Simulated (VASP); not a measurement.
# Ta (Im-3m) in VASP: a series of runs

Runs on Ta. Level: LDA. Tasks: single point, relaxation of cell and atoms.

All numbers are computed with VASP 6.6.1; they aren't measurements. Logs are shortened: lines on timing, memory, paths and dates and some standing lists are left out, and cuts for length are marked.

## 1. The cell of the first run

Symmetry: Im-3m, No. 229, cubic system. The conventional cell has a = 3.255 Å, b = 3.255 Å, c = 3.255 Å, α = 90.00°, β = 90.00°, γ = 90.00°. Ta (site symmetry m-3m) has 14 Ta at 2.82 to 3.25 Å within 3.7 Å.

## 2. Single point, LDA

The input, INCAR:

```
PREC = Accurate ; ENCUT = 520
EDIFF = 1E-7 ; ISMEAR = 0
SIGMA = 0.3 ; LREAL = False
LASPH = True ; NELM = 100
ALGO = Fast ; ISIF = 2
LWAVE = False ; LCHARG = False
NBANDS = 12
```

The input, KPOINTS:

```
Automatic mesh
0
Gamma
  32 32 32
```

The input, POSCAR:

```
Ta
1.0
   -1.6273121009      1.6273121009      1.6273121009
    1.6273121009     -1.6273121009      1.6273121009
    1.6273121009      1.6273121009     -1.6273121009
Ta
1
Direct
    0.0000000000      0.0000000000      0.0000000000
```

Potentials or basis: VASP PAW LDA potentials, release 64 (Ta_pv).

Command:

```bash
$ cat potpaw_LDA.64/Ta_pv/POTCAR > POTCAR
$ mpirun -np 1 vasp_std > vasp.out
```

OUTCAR:

```text
PREC = Accurate
   ENCUT = 520
   EDIFF = 1E-7
   ISMEAR = 0
   LREAL = False
   LASPH = True
   NELM = 100
   ISIF = 2

 ion  position               nearest neighbor table
   1  0.000  0.000  0.000-

  LATTYP: Found a body centered cubic cell.
 ALAT       =     3.2546242018

  Lattice vectors:

 A1 = (  -1.6273121009,   1.6273121009,   1.6273121009)
 A2 = (   1.6273121009,  -1.6273121009,   1.6273121009)
 A3 = (   1.6273121009,   1.6273121009,  -1.6273121009)

Analysis of symmetry for initial positions (statically):
=====================================================================
 Subroutine PRICEL returns:
 Original cell was already a primitive cell.

 Routine SETGRP: Setting up the symmetry group for a
 body centered cubic supercell.

 Subroutine GETGRP returns: Found 48 space group operations
 (whereof 48 operations were pure point group operations)
 out of a pool of 48 trial point group operations.

The static configuration has the point symmetry O_h .

Analysis of symmetry for dynamics (positions and initial velocities):
=====================================================================
 Subroutine PRICEL returns:
 Original cell was already a primitive cell.

 Routine SETGRP: Setting up the symmetry group for a
 body centered cubic supercell.

 Subroutine GETGRP returns: Found 48 space group operations
 (whereof 48 operations were pure point group operations)
 out of a pool of 48 trial point group operations.

The dynamic configuration has the point symmetry O_h .

 Subroutine INISYM returns: Found 48 space group operations
 (whereof 48 operations are pure point group operations),
 and found     1 'primitive' translations

----------------------------------------------------------------------------------------

                                     Primitive cell

  volume of cell :      17.2374

  direct lattice vectors                    reciprocal lattice vectors
    -1.627312101  1.627312101  1.627312101     0.000000000  0.307255135  0.307255135
     1.627312101 -1.627312101  1.627312101     0.307255135  0.000000000  0.307255135
     1.627312101  1.627312101 -1.627312101     0.307255135  0.307255135  0.000000000

  length of vectors
     2.818587239  2.818587239  2.818587239     0.434524380  0.434524380  0.434524380

  position of ions in fractional coordinates (direct lattice)
     0.000000000  0.000000000  0.000000000

  ion indices of the primitive-cell ions
   primitive index   ion index
                 1           1

----------------------------------------------------------------------------------------

 KPOINTS: Automatic mesh

Automatic generation of k-mesh.
 Grid dimensions read from file:
 generate k-points for:   32   32   32

 Generating k-lattice:

  Cartesian coordinates                     Fractional coordinates (reciprocal lattice)
     0.000000000  0.009601723  0.009601723     0.031250000  0.000000000  0.000000000
     0.009601723  0.000000000  0.009601723     0.000000000  0.031250000  0.000000000
     0.009601723  0.009601723  0.000000000     0.000000000  0.000000000  0.031250000

  Length of vectors
     0.013578887  0.013578887  0.013578887

  Shift w.r.t. Gamma in fractional coordinates (k-lattice)
     0.000000000  0.000000000  0.000000000

 Subroutine IBZKPT returns following result:
 ===========================================

 Found    897 irreducible k-points:

 Following reciprocal coordinates:
            Coordinates               Weight
  0.000000  0.000000  0.000000      1.000000
  0.031250  0.000000  0.000000     12.000000
  0.062500  0.000000  0.000000     12.000000
  0.093750  0.000000  0.000000     12.000000
  0.125000  0.000000  0.000000     12.000000
  0.156250  0.000000  0.000000     12.000000
[... 16 lines left out ...]
  0.187500  0.031250  0.000000     48.000000
  0.218750  0.031250  0.000000     48.000000
 [... further k-points ...]
   k-points           NKPTS =    897   k-points in BZ     NKDIM =    897   number of bands    NBANDS=     12
   number of dos      NEDOS =    301   number of ions     NIONS =      1
   total plane-waves  NPLWV =  13824
   dimension x,y,z NGX =    24 NGY =   24 NGZ =   24
   dimension x,y,z NGXF=    48 NGYF=   48 NGZF=   48
   ions per type =               1
   NGX,Y,Z   is equivalent  to a cutoff of  14.16, 14.16, 14.16 a.u.
   NGXF,Y,Z  is equivalent  to a cutoff of  28.31, 28.31, 28.31 a.u.
 SYSTEM =  unknown system
   PREC   = accura    normal or accurate (medium, high low for compatibility)
   ISTART =      0    job   : 0-new  1-cont  2-samecut
   ICHARG =      2    charge: 1-file 2-atom 10-const
   ISPIN  =      1    spin polarized calculation?
   LNONCOLLINEAR =      F non collinear calculations
   LSORBIT =      F    spin-orbit coupling
   LASPH  =      T    aspherical Exc in radial PAW
   ENCUT  =  520.0 eV  38.22 Ry    6.18 a.u.   5.24  5.24  5.24*2*pi/ulx,y,z
   NELM   =    100;   NELMIN=  2; NELMDL= -5     # of ELM steps
   EDIFF  = 0.1E-06   stopping-criterion for ELM
   LREAL  =      F    real-space projection
   EDIFFG = 0.1E-05   stopping-criterion for IOM
   NSW    =      0    number of steps for IOM
   IBRION =     -1    ionic relax: 0-MD 1-quasi-New 2-CG
   NFREE  =      0    steps in history (QN), initial steepest desc. (CG)
   ISIF   =      2    stress and relaxation
   ISYM   =      2    0-nonsym 1-usesym 2-fastsym
   POTIM  = 0.5000    time-step for ionic-motion
   TEBEG  =    0.0;   TEEND  =   0.0 temperature during run
   PSTRESS=    0.0 pullay stress
   NELECT =      11.0000    total number of electrons
   NUPDOWN=      -1.0000    fix difference up-down
   EMIN   =  10.00;   EMAX   =-10.00  energy-range for DOS
   EFERMI =   0.00;   METHOD = LEGACY
   ISMEAR =     0;   SIGMA  =   0.30  broadening in eV -4-tet -1-fermi 0-gaus
   EFERMI_NEDOS =   21; number of points for ismear=-14 and -15
   IALGO  =     68    algorithm
   IMIX   =      4    mixing-type and parameters
     AMIX     =   0.40;   BMIX     =  1.00
     AMIX_MAG =   1.60;   BMIX_MAG =  1.00
  volume/ion in A,a.u.               =      17.24       116.32
  Fermi-wavevector in a.u.,A,eV,Ry     =   1.409445  2.663465 27.028462  1.986536
  Thomas-Fermi vector in A             =   2.531500
   LORBIT       =      0    0 simple, 1 ext, 2 COOP (PROOUT), +10 PAW based schemes
   GGA     = CA    functional components
   LHFCALC =     F    Hartree Fock is set to
   AEXX    =    0.0000 exact exchange contribution
   IVDW    =     0    specifies the selected vdW correction
   LEPSILON=     F    determine dielectric tensor
   LRPA    =     F    only Hartree local field effects (RPA)
 non-spin polarized calculation
 RMM-DIIS sequential band-by-band and
 Gauss-broadening in eV      SIGMA  =   0.30
  energy-cutoff  :      520.00
  volume of cell :       17.24
 maximum number of plane-waves:       478
 NGX is ok and might be reduce to    24

 number of electron      11.0000000 magnetization

 Free energy of the ion-electron system (eV)
  ---------------------------------------------------
  ext. energy  EPLUGINS =         0.00000000
  ---------------------------------------------------
  free energy    TOTEN  =       -12.85638453 eV

  energy without entropy =      -12.79906255  energy(sigma->0) =      -12.82772354

 E-fermi :   5.7873     XC(G=0): -13.0201

 val. band max:        5.7861119492   @ k =   0.3125   0.1562   0.0937
 cond. band min:       5.7902097320   @ k =  -0.2188   0.2188   0.0625
 fundamental gap:      0.0040977828
 Fermi energy:         5.7872665022

 k-point     1 :       0.0000    0.0000    0.0000
  band No.  band energies     occupation
      1     -26.9537      2.00000
      2     -26.9537      2.00000
      3     -26.9537      2.00000
      4      -2.2362      2.00000
      5       6.4388      0.00213
      6       6.4388      0.00213
      7       6.4388      0.00213
      8       9.8556      0.00000
      9       9.8556      0.00000
     10      21.0492      0.00000
     11      21.0492      0.00000
     12      21.0492      0.00000

 k-point     2 :       0.0312    0.0000    0.0000
  band No.  band energies     occupation
      1     -26.9683      2.00000
      2     -26.9581      2.00000
      3     -26.9537      2.00000
      4      -2.1894      2.00000
      5       6.4081      0.00343
      6       6.4314      0.00239
      7       6.4844      0.00101
      8       9.8020      0.00000
      9       9.8553      0.00000
     10      21.0929      0.00000
     11      21.1303      0.00000
     12      21.1786      0.00000

 k-point     3 :       0.0625    0.0000    0.0000
  band No.  band energies     occupation
      1     -27.0115      2.00000
      2     -26.9712      2.00000
      3     -26.9540      2.00000
      4      -2.0503      2.00000
      5       6.3186      0.01226
      6       6.4058      0.00355
      7       6.6208      0.00009
      8       9.6584      0.00000
      9       9.8556      0.00000
     10      21.2183      0.00000
     11      21.3706      0.00000
     12      21.5479      0.00000

 k-point     4 :       0.0937    0.0000    0.0000
  band No.  band energies     occupation
      1     -27.0811      2.00000
      2     -26.9924      2.00000
      3     -26.9545      2.00000
      4      -1.8242      2.00000
      5       6.1773      0.06594
      6       6.3519      0.00777
      7       6.8466      0.00000
      8       9.4691      0.00000
      9       9.8588      0.00000
     10      19.6109      0.00000
     11      21.4073      0.00000
     12      21.7626      0.00000

 k-point     5 :       0.1250    0.0000    0.0000
  band No.  band energies     occupation
      1     -27.1737      2.00000
      2     -27.0208      2.00000
      3     -26.9551      2.00000
      4      -1.5196      2.00000
      5       5.9949      0.32777
      6       6.2578      0.02654
      7       7.1596      0.00000
      8       9.2892      0.00000
      9       9.8687      0.00000
     10      19.6106      0.00000
     11      21.6245      0.00000
     12      22.2948      0.00000

 k-point     6 :       0.1562    0.0000    0.0000
  band No.  band energies     occupation
      1     -27.2847      2.00000
      2     -27.0552      2.00000
      3     -26.9559      2.00000
      4      -1.1494      2.00000
      5       5.7831      1.01579
      6       6.1183      0.11859
      7       7.5565      0.00000
      8       9.1650      0.00000
      9       9.8895      0.00000
     10      19.6104      0.00000
     11      21.8090      0.00000
     12      22.9540      0.00000

 k-point     7 :       0.1875    0.0000    0.0000
  band No.  band energies     occupation
      1     -27.4093      2.00000
      2     -27.0942      2.00000
      3     -26.9568      2.00000
      4      -0.7314      2.00000
      5       5.5539      1.72881
      6       5.9459      0.45465
      7       8.0332      0.00000
      8       9.1205      0.00000
      9       9.9253      0.00000
     10      19.6100      0.00000
     11      21.8721      0.00000
     12      23.7262      0.00000

 k-point     8 :       0.2188    0.0000    0.0000
  band No.  band energies     occupation
      1     -27.5419      2.00000
      2     -27.1362      2.00000
      3     -26.9578      2.00000
      4      -0.2896      2.00000
      5       5.3183      1.97294
      6       5.7730      1.05376
      7       8.5839      0.00000
      8       9.1551      0.00000
      9       9.9792      0.00000
     10      19.6095      0.00000
     11      21.7281      0.00000
     12      23.7500      0.00000
[... 166 lines left out ...]
 k-point    20 :       0.0937    0.0312    0.0000
  band No.  band energies     occupation
      1     -27.1355      2.00000
      2     -27.0031      2.00000
      3     -26.9599      2.00000
      4      -1.6480      2.00000
      5       6.0906      0.15279
      6       6.2707      0.02267
      7       7.0385      0.00000
      8       9.3347      0.00000
      9       9.8824      0.00000
     10      19.6107      0.00000
     11      21.5284      0.00000
     12      22.1097      0.00000

 k-point    21 :       0.1250    0.0313   -0.0000
  band No.  band energies     occupation
      1     -27.2366      2.00000
      2     -27.0350      2.00000
      3     -26.9607      2.00000
      4      -1.3098      2.00000
      5       5.8912      0.62420
      6       6.1552      0.08287
      7       7.3953      0.00000
      8       9.1748      0.00000
      9       9.9074      0.00000
     10      19.6105      0.00000
     11      21.7543      0.00000
     12      22.6720      0.00000

 k-point    22 :       0.1562    0.0312    0.0000
  band No.  band energies     occupation
      1     -27.3536      2.00000
      2     -27.0725      2.00000
      3     -26.9616      2.00000
      4      -0.9140      2.00000
      5       5.6689      1.42315
      6       5.9986      0.31908
      7       7.8336      0.00000
      8       9.0850      0.00000
      9       9.9447      0.00000
     10      19.6102      0.00000
     11      21.9057      0.00000
     12      23.3387      0.00000

 k-point    23 :       0.1875    0.0312    0.0000
  band No.  band energies     occupation
      1     -27.4812      2.00000
      2     -27.1139      2.00000
      3     -26.9626      2.00000
      4      -0.4811      2.00000
      5       5.4354      1.90279
      6       5.8226      0.86770
      7       8.3478      0.00000
      8       9.0780      0.00000
      9       9.9969      0.00000
     10      19.6097      0.00000
     11      21.8782      0.00000
     12      23.8948      0.00000

 k-point    24 :       0.2188    0.0312    0.0000
  band No.  band energies     occupation
      1     -27.6141      2.00000
      2     -27.1575      2.00000
      3     -26.9637      2.00000
      4      -0.0387      2.00000
      5       5.2012      1.99427
      6       5.6667      1.43027
      7       8.9249      0.00000
      8       9.1519      0.00000
      9      10.0658      0.00000
     10      19.6090      0.00000
     11      21.6100      0.00000
     12      23.5338      0.00000

 [... further k-points ...]
[... 5 lines left out ...]
  --------------------------------------------------------------------------------------
  -------------------------------------------------------------------------------------
  Total        0.0943751      0.0943751      0.0943751     -0.0000000      0.0000000      0.0000000
  in kB        8.7719362      8.7719362      8.7719362     -0.0000000      0.0000000      0.0000000
  external PRESSURE =       8.7719362 kB  Pullay stress =       0.0000000 kB

 VOLUME and BASIS-vectors are now :
 -----------------------------------------------------------------------------
  energy-cutoff  :      520.00
  volume of cell :       17.24
      direct lattice vectors                 reciprocal lattice vectors
    -1.627312101  1.627312101  1.627312101     0.000000000  0.307255135  0.307255135
     1.627312101 -1.627312101  1.627312101     0.307255135  0.000000000  0.307255135
     1.627312101  1.627312101 -1.627312101     0.307255135  0.307255135  0.000000000

 POSITION                                       TOTAL-FORCE (eV/Angst)
 -----------------------------------------------------------------------------------
      0.00000      0.00000      0.00000         0.000000     -0.000000     -0.000000
 -----------------------------------------------------------------------------------
    total drift:                                0.000000      0.000000     -0.000000

  FREE ENERGIE OF THE ION-ELECTRON SYSTEM (eV)
  ---------------------------------------------------
  free  energy   TOTEN  =       -12.8563845288 eV

  energy  without entropy=      -12.7990625453  energy(sigma->0) =      -12.82772354
```

Wall time 57 s (1 thread of Intel Xeon 6975P-C (Granite Rapids), shared host); peak memory 0.27 GiB.

What came out:

- Free energy: -12.8564 eV
- Pressure: 0.9 GPa
- Band gap on the k mesh: zero (an odd number of electrons rules out a gap without spin polarisation)

Caveat: so wide a smearing shifts energies and pressures; spin-orbit coupling is left out, which moves the levels of the heavy elements.

## 3. Relaxation of cell and atoms, LDA

This run uses another cell than the first one, of 18.13 Å³/atom.

The input, INCAR:

```
  PREC = Accurate
  ENCUT = 600
  EDIFF = 1E-7
  ISMEAR = 0
  SIGMA = 0.3
  LREAL = False
  LASPH = True
  NELM = 100
  ALGO = Fast
  ISIF = 3
  LWAVE = False
  LCHARG = False
  GGA = CA
  IBRION = 2
  NSW = 80
  EDIFFG = -0.005
```

The input, KPOINTS:

```
regular mesh
0
Gamma
  32 32 32
```

The input, POSCAR:

```
Ta
1.0
   -1.6550000000      1.6550000000      1.6550000000
    1.6550000000     -1.6550000000      1.6550000000
    1.6550000000      1.6550000000     -1.6550000000
Ta
1
Direct
    0.0000000000      0.0000000000      0.0000000000
```

Potentials or basis: VASP PAW LDA potentials, release 64 (Ta_pv).

Command:

```bash
$ cat potpaw_LDA.64/Ta_pv/POTCAR > POTCAR
$ mpirun -np 1 vasp_std > vasp.out
```

Wall time 2.3 min (1 thread of Intel Xeon 6975P-C (Granite Rapids), shared host); peak memory 0.33 GiB.

The run converged. Its results:

| Property | Result |
| --- | --- |
| Free energy | -12.8568 eV |
| Relaxed volume | 17.31 Å³/atom |
| Relaxed cell | a = 2.822 Å, b = 2.822 Å, c = 2.822 Å, α = 109.47°, β = 109.47°, γ = 109.47° |
| Space group after relaxing (to 0.1 Å) | Im-3m (No. 229) |
| Energy gained by relaxing | 24.9 meV/atom |
| Ionic steps | 4 |
| Pressure after relaxing | 0.0 GPa |
| Band gap on the k mesh | zero (an odd number of electrons rules out a gap without spin polarisation) |

The path:
| step | energy change (eV) | largest force (eV/Å) | pressure (GPa) | volume (Å³) |
| --- | --- | --- | --- | --- |
| 1 | 0.0000 | 0.0000 | -9.29 | 18.13 |
| 2 | 0.1250 | 0.0000 | 29.22 | 15.51 |
| 3 | -0.0248 | 0.0000 | -0.40 | 17.34 |
| 4 | -0.0249 | 0.0000 | -0.04 | 17.31 |

Final structure:
```cif
data_structure
_symmetry_space_group_name_H-M 'P 1'
_symmetry_Int_Tables_number 1
_cell_length_a 2.8225
_cell_length_b 2.8225
_cell_length_c 2.8225
_cell_angle_alpha 109.471
_cell_angle_beta 109.471
_cell_angle_gamma 109.471
_cell_volume 17.31
loop_
_atom_site_label
_atom_site_type_symbol
_atom_site_fract_x
_atom_site_fract_y
_atom_site_fract_z
_atom_site_occupancy
Ta1 Ta 0.00000 0.00000 0.00000 1
```

Levels at points of the mesh, in eV from the Fermi level:
```
           k point  band 3  band 4  band 5  band 6  band 7  band 8  band 9
(0.00, 0.00, 0.00)  -32.76   -8.01    0.65    0.65    0.65    4.05    4.05
(0.50, 0.00, 0.00)  -32.77   -4.57   -1.72    1.91    3.96    5.02    8.13
(0.50, 0.50, 0.50)  -33.70   -4.08   -4.08    7.10    7.10    7.10    9.10
```

Caveat: so wide a smearing shifts energies and pressures; spin-orbit coupling is left out, which moves the levels of the heavy elements.
